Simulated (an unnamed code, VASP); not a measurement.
One calculation of Al2Pt, two programs

```
Al Pt
1.0
     4.82316    0.00000    0.00000
    -2.41158    4.17698    0.00000
     0.00000    0.00000    2.49470
Al Pt
2 1
Direct
  0.00000 0.00000 0.52516
  0.33333 0.66667 0.25525
  0.66667 0.33333 0.20775
```

Alike in both runs: task relaxation of cell and atoms; functional PBE; k mesh 5 × 5 × 8; occupations gaussian, width 0.2 eV; no spin polarisation.

|  | VASP | unnamed code |
| --- | --- | --- |
| version | VASP 6.6.1 | unnamed code |
| potentials or method | VASP PAW PBE potentials, release 64 (Al, Pt) | scalar-relativistic, plane waves, PAW |
| plane-wave cutoff (eV) | 500 | 420 |
| valence electrons in the cell | 16 | 24 |

```tsv
	VASP	unnamed code	unnamed code less VASP
gap on the k mesh at the Fermi level, each at its own relaxed structure (eV)	none	none	-
relaxed volume (Å³/atom)	15.66	15.62	-0.040
relaxed length of the cell vector where the two differ most in proportion (Å)	2.853	2.814	-0.0394
```

A gap of «none» marks a metal or a gap that the smearing closes. VASP's potentials hold 16 valence electrons a cell and the unnamed code's 24, so a difference there can come from the potentials and not from the codes.

Neither program's run includes spin-orbit coupling.

Time and hardware:

- unnamed code: 7 s of wall time on 1 thread of an AMD EPYC 9R45 (Zen 5), started by `dft run input.yaml --threads 1 --pin off --max-ram 2560MiB --backend cpu --events-out ev --progress --plain --runs-dir out`.

Each time is that of a single run on a host shared with other jobs, which can slow it. The unnamed code's time covers its whole relaxation, of 7 steps. The unnamed code was a development build. These times show the scale of the cost.
